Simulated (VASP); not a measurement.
Input of a VASP 6.6.1 run:

INCAR

```
  ALGO = Normal
  EDIFF = 1E-6
  ENCUT = 500
  GGA = PE
  GGA_COMPAT = F
  ISIF = 2
  ISMEAR = -1
  LASPH = T
  LCHARG = T
  LELF = T
  LREAL = F
  LVHAR = T
  LWAVE = F
  NBANDS = 31
  NELM = 120
  PREC = Accurate
  SIGMA = 0.02
```

Contents of KPOINTS:

```
k-points
0
Gamma
  6 6 4
```

Contents of POSCAR:

```
Al3InSb4
1.0
    7.4119922133     -2.2357741054      0.0003861115
    7.4119922133      2.2357741054      0.0003861115
   -1.3472378248      0.0000000000      7.6205199165
Al In Sb
3 1 4
Direct
   -0.0015310986     -0.0015310986     -0.0041462309
    0.5021585580      0.5021585580      0.5046097199
    0.2500205372      0.2500205372      0.7503431842
    0.7492117246      0.7492117246      0.2490222133
    0.5535372029      0.5535372029      0.1844891681
    0.0647087393      0.0647087393      0.6884112592
    0.8138001664      0.8138001664      0.9245857575
    0.3180941703      0.3180941703      0.4526849285
```

Potentials or basis: VASP PAW PBE potentials, release 64 (Al, In_d, Sb).

Run with:

```sh
$ cat potpaw_PBE.64/Al/POTCAR potpaw_PBE.64/In_d/POTCAR potpaw_PBE.64/Sb/POTCAR > POTCAR
$ mpirun -np 1 vasp_std > vasp.out
```

What does it give for the band gap on the k mesh?

0.72 eV.

Predict the pressure.

0.1 GPa.

Predict the largest force.

0.021 eV/Å.

Forces in eV/Å, atoms in the order of the input:
```
Al  -0.001  0.000 -0.004
Al  -0.001  0.000  0.003
Al  -0.002  0.000  0.001
In   0.005  0.000  0.001
Sb   0.015  0.000  0.002
Sb   0.000  0.000  0.000
Sb  -0.007  0.000  0.015
Sb  -0.009  0.000 -0.019
```

Caveat: semilocal functionals underestimate gaps, and a narrow one can read as zero; spin-orbit coupling is left out, which moves the levels of the heavy elements. A k mesh can miss the band edges.

Run time: the PBE single point behind this (8 atoms in its input) took 16 min of wall time on one MPI rank of virtual AMD Turin. The host was shared with other jobs.
